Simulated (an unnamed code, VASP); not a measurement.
One calculation of MoS2, two programs

```
Mo S
1.0
     3.23115    0.00000    0.00000
    -1.61558    2.79826    0.00000
     0.00000    0.00000   12.56571
Mo S
2 4
Direct
  0.66667 0.33333 0.75000
  0.33333 0.66667 0.25000
  0.66667 0.33333 0.37700
  0.33333 0.66667 0.87700
  0.66667 0.33333 0.12300
  0.33333 0.66667 0.62300
```

Alike in both runs: task single point; functional PBE; dispersion D4; k mesh 10 × 10 × 3; occupations fermi-dirac, width 0.05 eV; no spin polarisation.

```csv
,VASP,unnamed code
version,VASP 6.6.1,unnamed code
potentials or method,"VASP PAW PBE potentials, release 64 (Mo_sv, S)",unnamed-code PAW
plane-wave cutoff (eV),520,420
valence electrons in the cell,52,52
```

The unnamed code gave:

- gap on the k mesh at the Fermi level (eV): 0.97
- least direct gap on the mesh (eV): 1.73
- pressure (GPa): -9.0
- traceless stress, the component that is largest in VASP (GPa): -0.40
- rms of the force components (eV/Å): 0.436

Question: Estimate VASP's values.

Answer: gap on the k mesh at the Fermi level (eV): 0.98; least direct gap on the mesh (eV): 1.73; pressure (GPa): -9.1; traceless stress, the component that is largest in VASP (GPa): -0.43; rms of the force components (eV/Å): 0.443.

Atom by atom the forces differ by 0.008 eV/Å (rms over components).

Noted on the unnamed code's run: odd divisions of the mesh miss points on the zone boundary, where band edges often lie, so the gap on the mesh can be too wide.

How long it took:

|  | VASP | unnamed code |
| --- | --- | --- |
| wall time | not given | 2.9 s |
| run on | 1 core | 2 threads |
| processor | AMD EPYC 9R45 (Zen 5) | Arm Neoverse V1 |
| launch command | `mpirun -np 1 vasp_std > vasp.out` | `dft run input.yaml --threads 2 --pin off --max-ram 5120MiB --backend cpu --events-out ev --progress --plain --runs-dir out` |

Each run was timed once on a host shared with other jobs, which can slow it. A time includes anything else that the run computed. The unnamed code was a development build.
